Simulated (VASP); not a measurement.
# ZrB2 (P6/mmm) in VASP: a series of runs

The runs below take ZrB2 through single point, with r2SCAN+rVV10, r2SCAN.

All numbers are computed with VASP 6.6.1; they aren't measurements. Logs are shortened: lines on timing, memory, paths and dates and some standing lists are left out, and cuts for length are marked.

### 1 The cell of the first run

The structure is hexagonal, space group P6/mmm (No. 191). Conventional cell: a = 3.167 Å, b = 3.167 Å, c = 3.538 Å, α = 90.00°, β = 90.00°, γ = 120.00°. Within 3.4 Å of Zr (site symmetry 6/mmm) lie 12 B at 2.54 Å and 6 Zr at 3.17 Å. B (site symmetry -6m2) has 3 B at 1.83 Å within 2.4 Å.

### 2 Single point, r2SCAN+rVV10 (10.24 Å³/atom)

POSCAR reads:

```
ZrB2
1.0
    3.1667074667      0.0000000000      0.0000000000
   -1.5833537333      2.7424491125      0.0000000000
    0.0000000000      0.0000000000      3.5377793339
Zr B
1 2
Direct
    0.0000000000      0.0000000000      0.0000000000
    0.3333333333      0.6666666667      0.5000000000
    0.6666666667      0.3333333333      0.5000000000
```

INCAR.step1 reads:

```
PREC = Accurate
ENCUT = 520
ISMEAR = 0
SIGMA = 0.05
LREAL = False
LASPH = True
NELM = 60
NBANDS = 16
GGA = PE
ALGO = Normal
EDIFF = 1E-4
LWAVE = True
LCHARG = False
```

INCAR.step2 reads:

```
PREC = Accurate
ENCUT = 520
EDIFF = 1E-6
ISMEAR = 0
SIGMA = 0.05
LREAL = False
LASPH = True
NELM = 60
ALGO = Normal
ISIF = 2
LWAVE = False
LCHARG = False
METAGGA = R2SCAN
LMIXTAU = True
LUSE_VDW = True
IVDW_NL = 2
BPARAM = 11.95
CPARAM = 0.0093
NBANDS = 16
ISTART = 1
```

KPOINTS reads:

```
regular mesh
0
Gamma
  8 8 8
```

Potentials or basis: VASP PAW PBE potentials, release 64 (Zr_sv, B).

On the command line:

```bash
cat potpaw_PBE.64/Zr_sv/POTCAR potpaw_PBE.64/B/POTCAR > POTCAR
cp INCAR.step1 INCAR
mpirun -np 1 vasp_std > vasp.out
cp INCAR.step2 INCAR
mpirun -np 1 vasp_std > vasp.out
```

OUTCAR:

```text
PREC = Accurate
   ENCUT = 520
   EDIFF = 1E-6
   ISMEAR = 0
   LREAL = False
   LASPH = True
   NELM = 60
   ISIF = 2
   METAGGA = R2SCAN
   IVDW_NL = 2
   BPARAM = 11.95
   ISTART = 1

 ion  position               nearest neighbor table
   1  0.000  0.000  0.000-   2 2.54   3 2.54   2 2.54   3 2.54   2 2.54   2 2.54   3 2.54   3 2.54
                             3 2.54   3 2.54   2 2.54   2 2.54
   2  0.333  0.667  0.500-   3 1.83   3 1.83   3 1.83   1 2.54   1 2.54   1 2.54   1 2.54   1 2.54
                             1 2.54
   3  0.667  0.333  0.500-   2 1.83   2 1.83   2 1.83   1 2.54   1 2.54   1 2.54   1 2.54   1 2.54
                             1 2.54

  LATTYP: Found a hexagonal cell.
 ALAT       =     3.1667074667
 C/A-ratio  =     1.1171790799

  Lattice vectors:

 A1 = (   3.1667074667,   0.0000000000,   0.0000000000)
 A2 = (  -1.5833537333,   2.7424491125,   0.0000000000)
 A3 = (   0.0000000000,   0.0000000000,   3.5377793339)

Analysis of symmetry for initial positions (statically):
=====================================================================
 Subroutine PRICEL returns:
 Original cell was already a primitive cell.

 Routine SETGRP: Setting up the symmetry group for a
 hexagonal supercell.

 Subroutine GETGRP returns: Found 24 space group operations
 (whereof 24 operations were pure point group operations)
 out of a pool of 24 trial point group operations.

The static configuration has the point symmetry D_6h.

Analysis of symmetry for dynamics (positions and initial velocities):
=====================================================================
 Subroutine PRICEL returns:
 Original cell was already a primitive cell.

 Routine SETGRP: Setting up the symmetry group for a
 hexagonal supercell.

 Subroutine GETGRP returns: Found 24 space group operations
 (whereof 24 operations were pure point group operations)
 out of a pool of 24 trial point group operations.

The dynamic configuration has the point symmetry D_6h.

 Subroutine INISYM returns: Found 24 space group operations
 (whereof 24 operations are pure point group operations),
 and found     1 'primitive' translations

----------------------------------------------------------------------------------------

                                     Primitive cell

  volume of cell :      30.7240

  direct lattice vectors                    reciprocal lattice vectors
     3.166707467  0.000000000  0.000000000     0.315785405  0.182318789  0.000000000
    -1.583353733  2.742449113  0.000000000     0.000000000  0.364637577  0.000000000
     0.000000000  0.000000000  3.537779334     0.000000000  0.000000000  0.282663192

  length of vectors
     3.166707467  3.166707467  3.537779334     0.364637577  0.364637577  0.282663192

  position of ions in fractional coordinates (direct lattice)
     0.000000000  0.000000000  0.000000000
     0.333333333  0.666666667  0.500000000
     0.666666667  0.333333333  0.500000000

  ion indices of the primitive-cell ions
   primitive index   ion index
                 1           1
                 2           2
                 3           3

----------------------------------------------------------------------------------------

 KPOINTS: regular mesh

Automatic generation of k-mesh.
 Grid dimensions read from file:
 generate k-points for:    8    8    8

 Generating k-lattice:

  Cartesian coordinates                     Fractional coordinates (reciprocal lattice)
     0.039473176  0.022789849  0.000000000     0.125000000 -0.000000000  0.000000000
     0.000000000  0.045579697  0.000000000     0.000000000  0.125000000  0.000000000
     0.000000000  0.000000000  0.035332899     0.000000000  0.000000000  0.125000000

  Length of vectors
     0.045579697  0.045579697  0.035332899

  Shift w.r.t. Gamma in fractional coordinates (k-lattice)
     0.000000000  0.000000000  0.000000000

 Subroutine IBZKPT returns following result:
 ===========================================

 Found     50 irreducible k-points:

 Following reciprocal coordinates:
            Coordinates               Weight
  0.000000  0.000000  0.000000      1.000000
  0.125000  0.000000  0.000000      6.000000
  0.250000  0.000000  0.000000      6.000000
  0.375000  0.000000  0.000000      6.000000
  0.500000  0.000000  0.000000      3.000000
  0.125000  0.125000  0.000000      6.000000
[... 16 lines left out ...]
  0.250000  0.000000  0.250000     12.000000
  0.375000  0.000000  0.250000     12.000000
 [... further k-points ...]
   k-points           NKPTS =     50   k-points in BZ     NKDIM =     50   number of bands    NBANDS=     16
   number of dos      NEDOS =    301   number of ions     NIONS =      3
   total plane-waves  NPLWV =  16128
   dimension x,y,z NGX =    24 NGY =   24 NGZ =   28
   dimension x,y,z NGXF=    48 NGYF=   48 NGZF=   56
   ions per type =               1   2
   NGX,Y,Z   is equivalent  to a cutoff of  12.60, 12.60, 13.16 a.u.
   NGXF,Y,Z  is equivalent  to a cutoff of  25.20, 25.20, 26.32 a.u.
 SYSTEM =  unknown system
   PREC   = accura    normal or accurate (medium, high low for compatibility)
   ISTART =      1    job   : 0-new  1-cont  2-samecut
   ICHARG =      0    charge: 1-file 2-atom 10-const
   ISPIN  =      1    spin polarized calculation?
   LNONCOLLINEAR =      F non collinear calculations
   LSORBIT =      F    spin-orbit coupling
   LASPH  =      T    aspherical Exc in radial PAW
   ENCUT  =  520.0 eV  38.22 Ry    6.18 a.u.   5.89  5.89  6.58*2*pi/ulx,y,z
   NELM   =     60;   NELMIN=  2; NELMDL=  0     # of ELM steps
   EDIFF  = 0.1E-05   stopping-criterion for ELM
   LREAL  =      F    real-space projection
   EDIFFG = 0.1E-04   stopping-criterion for IOM
   NSW    =      0    number of steps for IOM
   IBRION =     -1    ionic relax: 0-MD 1-quasi-New 2-CG
   NFREE  =      0    steps in history (QN), initial steepest desc. (CG)
   ISIF   =      2    stress and relaxation
   ISYM   =      2    0-nonsym 1-usesym 2-fastsym
   POTIM  = 0.5000    time-step for ionic-motion
   TEBEG  =    0.0;   TEEND  =   0.0 temperature during run
   PSTRESS=    0.0 pullay stress
   NELECT =      18.0000    total number of electrons
   NUPDOWN=      -1.0000    fix difference up-down
   EMIN   =  10.00;   EMAX   =-10.00  energy-range for DOS
   EFERMI =   0.00;   METHOD = LEGACY
   ISMEAR =     0;   SIGMA  =   0.05  broadening in eV -4-tet -1-fermi 0-gaus
   EFERMI_NEDOS =   21; number of points for ismear=-14 and -15
   IALGO  =     38    algorithm
   IMIX   =      4    mixing-type and parameters
     AMIX     =   0.40;   BMIX     =  1.00
     AMIX_MAG =   1.60;   BMIX_MAG =  1.00
  volume/ion in A,a.u.               =      10.24        69.11
  Fermi-wavevector in a.u.,A,eV,Ry     =   1.369851  2.588643 25.531210  1.876491
  Thomas-Fermi vector in A             =   2.495689
   LORBIT       =      0    0 simple, 1 ext, 2 COOP (PROOUT), +10 PAW based schemes
   METAGGA = R2SCAN    functional components
   LHFCALC =     F    Hartree Fock is set to
   AEXX    =    0.0000 exact exchange contribution
   IVDW_NL    =     2    kernel type
   BPARAM     =11.9500
   IVDW    =     0    specifies the selected vdW correction
   LEPSILON=     F    determine dielectric tensor
   LRPA    =     F    only Hartree local field effects (RPA)
 non-spin polarized calculation
 Gauss-broadening in eV      SIGMA  =   0.05
  energy-cutoff  :      520.00
  volume of cell :       30.72
 maximum number of plane-waves:       846
 NGX is ok and might be reduce to    24
   NGX = 11   NGY = 11   NGZ = 13

 number of electron      18.0000000 magnetization

 Free energy of the ion-electron system (eV)
  ---------------------------------------------------
  ext. energy  EPLUGINS =         0.00000000
  ---------------------------------------------------
  free energy    TOTEN  =       -40.43543321 eV

  energy without entropy =      -40.43478191  energy(sigma->0) =      -40.43510756

 E-fermi :  10.6114     XC(G=0): -13.3936

 val. band max:       10.4992226684   @ k =   0.1250   0.0000   0.3750
 cond. band min:      10.6188054813   @ k =   0.1250   0.1250   0.2500
 fundamental gap:      0.1195828129
 Fermi energy:        10.6114331449

 k-point     1 :       0.0000    0.0000    0.0000
  band No.  band energies     occupation
      1     -39.7282      2.00000
      2     -17.2371      2.00000
      3     -16.6446      2.00000
      4     -16.6446      2.00000
      5      -3.0061      2.00000
      6       7.8748      2.00000
[... 8 lines left out ...]
     15      16.0007      0.00000
     16      16.0007      0.00000

 k-point     2 :       0.1250    0.0000    0.0000
  band No.  band energies     occupation
      1     -39.7099      2.00000
      2     -17.2099      2.00000
      3     -16.8013      2.00000
      4     -16.6781      2.00000
      5      -2.6771      2.00000
      6       6.9349      2.00000
[... 8 lines left out ...]
     15      17.0120      0.00000
     16      17.7753      0.00000

 k-point     3 :       0.2500    0.0000    0.0000
  band No.  band energies     occupation
      1     -39.6653      2.00000
      2     -17.1635      2.00000
      3     -17.1435      2.00000
      4     -16.7580      2.00000
      5      -1.7652      2.00000
      6       5.0787      2.00000
[... 8 lines left out ...]
     15      18.1912      0.00000
     16      19.8758      0.00000

 k-point     4 :       0.3750    0.0000    0.0000
  band No.  band energies     occupation
      1     -39.6202      2.00000
      2     -17.5061      2.00000
      3     -17.0763      2.00000
      4     -16.8365      2.00000
      5      -0.4197      2.00000
      6       3.1170      2.00000
[... 8 lines left out ...]
     15      19.9937      0.00000
     16      20.4724      0.00000

 k-point     5 :       0.5000    0.0000    0.0000
  band No.  band energies     occupation
      1     -39.6014      2.00000
      2     -17.6430      2.00000
      3     -17.0482      2.00000
      4     -16.8686      2.00000
      5       1.0828      2.00000
      6       1.4088      2.00000
[... 8 lines left out ...]
     15      18.7393      0.00000
     16      21.1372      0.00000

 k-point     6 :       0.1250    0.1250    0.0000
  band No.  band energies     occupation
      1     -39.6784      2.00000
      2     -17.1631      2.00000
      3     -17.0423      2.00000
      4     -16.7530      2.00000
      5      -2.0563      2.00000
      6       5.7544      2.00000
[... 8 lines left out ...]
     15      17.8388      0.00000
     16      18.4263      0.00000
[... 267 lines left out ...]
 k-point    21 :       0.0000    0.0000    0.2500
  band No.  band energies     occupation
      1     -39.7181      2.00000
      2     -17.4329      2.00000
      3     -16.6311      2.00000
      4     -16.6311      2.00000
      5      -2.1376      2.00000
      6       5.0578      2.00000
[... 8 lines left out ...]
     15      18.5763      0.00000
     16      19.6058      0.00000

 k-point    22 :       0.1250    0.0000    0.2500
  band No.  band energies     occupation
      1     -39.6999      2.00000
      2     -17.4000      2.00000
      3     -16.7833      2.00000
      4     -16.6636      2.00000
      5      -1.8881      2.00000
      6       5.2830      2.00000
[... 8 lines left out ...]
     15      18.1512      0.00000
     16      19.4807      0.00000

 k-point    23 :       0.2500    0.0000    0.2500
  band No.  band energies     occupation
      1     -39.6556      2.00000
      2     -17.3206      2.00000
      3     -17.1352      2.00000
      4     -16.7411      2.00000
      5      -1.2097      2.00000
      6       4.8628      2.00000
[... 8 lines left out ...]
     15      19.1331      0.00000
     16      20.7521      0.00000

 k-point    24 :       0.3750    0.0000    0.2500
  band No.  band energies     occupation
      1     -39.6109      2.00000
      2     -17.4739      2.00000
      3     -17.2349      2.00000
      4     -16.8173      2.00000
      5      -0.2349      2.00000
      6       3.0543      2.00000
[... 8 lines left out ...]
     15      19.2324      0.00000
     16      22.7382      0.00000

 [... further k-points ...]

------------------------ aborting loop because EDIFF is reached ----------------------------------------

  FORCE on cell =-STRESS in cart. coord.  units (eV):
  Direction    XX          YY          ZZ          XY          YZ          ZX
  --------------------------------------------------------------------------------------
  -------------------------------------------------------------------------------------
  Total        0.0450121      0.0450121      0.0613556      0.0000000      0.0000000      0.0000000
  in kB        2.3472701      2.3472701      3.1995402      0.0000000      0.0000000      0.0000000
  external PRESSURE =       2.6313601 kB  Pullay stress =       0.0000000 kB

 VOLUME and BASIS-vectors are now :
 -----------------------------------------------------------------------------
  energy-cutoff  :      520.00
  volume of cell :       30.72
      direct lattice vectors                 reciprocal lattice vectors
     3.166707467  0.000000000  0.000000000     0.315785405  0.182318789  0.000000000
    -1.583353733  2.742449113  0.000000000     0.000000000  0.364637577  0.000000000
     0.000000000  0.000000000  3.537779334     0.000000000  0.000000000  0.282663192

 POSITION                                       TOTAL-FORCE (eV/Angst)
 -----------------------------------------------------------------------------------
      0.00000      0.00000      0.00000         0.000000      0.000000      0.000000
     -0.00000      1.82830      1.76889         0.000000      0.000000      0.000000
      1.58335      0.91415      1.76889        -0.000000      0.000000      0.000000
 -----------------------------------------------------------------------------------
    total drift:                               -0.000000      0.000000      0.000000

  FREE ENERGIE OF THE ION-ELECTRON SYSTEM (eV)
  ---------------------------------------------------
  free  energy   TOTEN  =       -40.4354332050 eV

  energy  without entropy=      -40.4347819138  energy(sigma->0) =      -40.43510756
```

Run time: 45 s. Hardware: 1 thread of Intel Xeon 6975P-C (Granite Rapids), shared host; peak memory 0.24 GiB.

Results:

```yaml
Free_energy: -40.4354 eV
Pressure: 0.3 GPa
Band_gap_on_the_k_mesh: zero (bands 9 and 10 overlap by 0.66 eV)
```

Levels at points of the mesh, in eV from the Fermi level:
```tsv
k point	band 5	band 6	band 7	band 8	band 9	band 10	band 11	band 12	band 13	band 14
(0.00, 0.00, 0.00)	-13.62	-2.74	-2.74	-2.66	-2.59	3.66	3.66	4.46	4.46	5.00
(0.50, 0.00, 0.00)	-9.53	-9.20	-4.13	-3.26	-2.76	2.31	2.49	5.22	5.30	6.76
(0.00, 0.00, 0.50)	-11.54	-7.40	-1.01	-1.01	0.41	0.41	0.90	0.90	1.99	5.33
(0.50, 0.00, 0.50)	-10.64	-7.53	-4.86	-4.36	-2.23	3.99	4.25	5.59	6.53	6.85
```

Caveat: the PAW data sets were made with another functional, which shifts forces and pressure a little.

### 3 Single point, r2SCAN (10.35 Å³/atom)

This run uses another cell than the first one, of 10.35 Å³/atom.

POSCAR reads:

```
ZrB2
1.0
    3.1759968799      0.0000000000      0.0000000000
   -1.5879984399      2.7504939803      0.0000000000
    0.0000000000      0.0000000000      3.5538077847
Zr B
1 2
Direct
    0.0000000000      0.0000000000      0.0000000000
    0.3333333333      0.6666666667      0.5000000000
    0.6666666667      0.3333333333      0.5000000000
```

INCAR.step1 reads:

```
SYSTEM = ZrB2
  PREC = Accurate
  ENCUT = 520
  ISMEAR = 0
  SIGMA = 0.05
  LREAL = .False.
  LASPH = .True.
  NELM = 80
  NBANDS = 16
  GGA = PE
  ALGO = Normal
  EDIFF = 1E-4
  LWAVE = .True.
  LCHARG = .False.
```

INCAR.step2 reads:

```
SYSTEM = ZrB2
  PREC = Accurate
  ENCUT = 520
  EDIFF = 1E-7
  ISMEAR = 0
  SIGMA = 0.05
  LREAL = .False.
  LASPH = .True.
  NELM = 80
  ALGO = Normal
  ISIF = 2
  LWAVE = .False.
  LCHARG = .False.
  METAGGA = R2SCAN
  LMIXTAU = .True.
  NBANDS = 16
  ISTART = 1
```

KPOINTS reads:

```
regular mesh
0
Gamma
  8 8 8
  0 0 0
```

Potentials or basis: VASP PAW PBE potentials, release 64 (Zr_sv, B).

On the command line:

```bash
cat potpaw_PBE.64/Zr_sv/POTCAR potpaw_PBE.64/B/POTCAR > POTCAR
cp INCAR.step1 INCAR
mpirun -np 1 vasp_std > vasp.out
cp INCAR.step2 INCAR
mpirun -np 1 vasp_std > vasp.out
```

It took 35 s on 1 thread of Intel Xeon 6975P-C (Granite Rapids), shared host; peak memory 0.16 GiB.

Results (log left out):

| Property | Result |
| --- | --- |
| Free energy | -40.6330 eV |
| Pressure | -1.4 GPa |
| Band gap on the k mesh | zero (bands 9 and 10 overlap by 0.67 eV) |

Levels at points of the mesh, in eV from the Fermi level:
```csv
k point,band 5,band 6,band 7,band 8,band 9,band 10,band 11,band 12,band 13,band 14
"(0.00, 0.00, 0.00)",-13.57,-2.71,-2.71,-2.63,-2.62,3.60,3.60,4.39,4.39,4.95
"(0.50, 0.00, 0.00)",-9.48,-9.20,-4.10,-3.25,-2.73,2.29,2.45,5.15,5.21,6.70
"(0.00, 0.00, 0.50)",-11.55,-7.36,-1.01,-1.01,0.42,0.42,0.89,0.89,1.93,5.32
"(0.50, 0.00, 0.50)",-10.59,-7.53,-4.81,-4.32,-2.26,3.91,4.20,5.51,6.40,6.74
```

Caveat: the PAW data sets were made with another functional, which shifts forces and pressure a little.

The gap in the log of VASP goes by the Fermi energy; the results here count the filled bands.